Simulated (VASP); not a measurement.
Here is a VASP 6.6.1 calculation.

The input INCAR:

```
AGGAC    = 1.0          
AGGAX    = 1.0          
ALDAC    = 0.0          
ALDAX    = 1.0          
ALGO     = Normal         # electronic algorithm
EDIFF    = 1E-6           # SCF threshold, eV
ENCUT    = 500            # plane-wave cutoff, eV
GGA      = B5             # functional
GGA_COMPAT= F            
ISIF     = 2              # what is computed and relaxed
ISMEAR   = 0              # smearing method
ISPIN    = 2              # spin polarisation
IVDW     = 12             # dispersion correction
LASPH    = T              # aspherical terms in the spheres
LCHARG   = T              # write CHGCAR
LELF     = T              # ELF
LMAXMIX  = 4              # l up to which the mixer works
LORBIT   = 11             # projections on sites
LREAL    = F              # projectors in reciprocal space
LVHAR    = T            
LWAVE    = F              # write WAVECAR
MAGMOM   = 4.18 0         # initial moments
NBANDS   = 20             # bands
NELM     = 200            # most SCF steps
PREC     = Accurate       # precision mode
SIGMA    = 0.05           # smearing width, eV
VDW_A1   = 0.4298       
VDW_A2   = 4.2359       
VDW_S6   = 1.0          
VDW_S8   = 2.6996
```

KPOINTS

```
k-points
0
Gamma
  8 8 8
```

POSCAR

```
MnS
1.0
    0.0000000000      2.4776531589      2.4776531589
    2.4776531589      0.0000000000      2.4776531589
    2.4776531589      2.4776531589      0.0000000000
Mn S
1 1
Direct
    0.0000000000      0.0000000000      0.0000000000
    0.5000000000      0.5000000000      0.5000000000
```

Potentials or basis: VASP PAW PBE potentials, release 64 (Mn_pv, S).

Run with:

```console
$ cat potpaw_PBE.64/Mn_pv/POTCAR potpaw_PBE.64/S/POTCAR > POTCAR
$ mpirun -np 1 vasp_std > vasp.out
```

Problem. Predict the net moment.

Solution. 4.02 μB per cell.

Problem. Estimate the pressure.

Solution. 2.0 GPa.

Caveat: the PAW data sets were made with another functional, which shifts forces and pressure a little; a cell with one magnetic atom can't hold antiferromagnetic order, which such compounds often take.

The BLYP+D3(BJ) single point behind this (2 atoms in its input) took 53 s (wall time) on one MPI rank of Intel Xeon 8481C. The host was shared with other jobs.
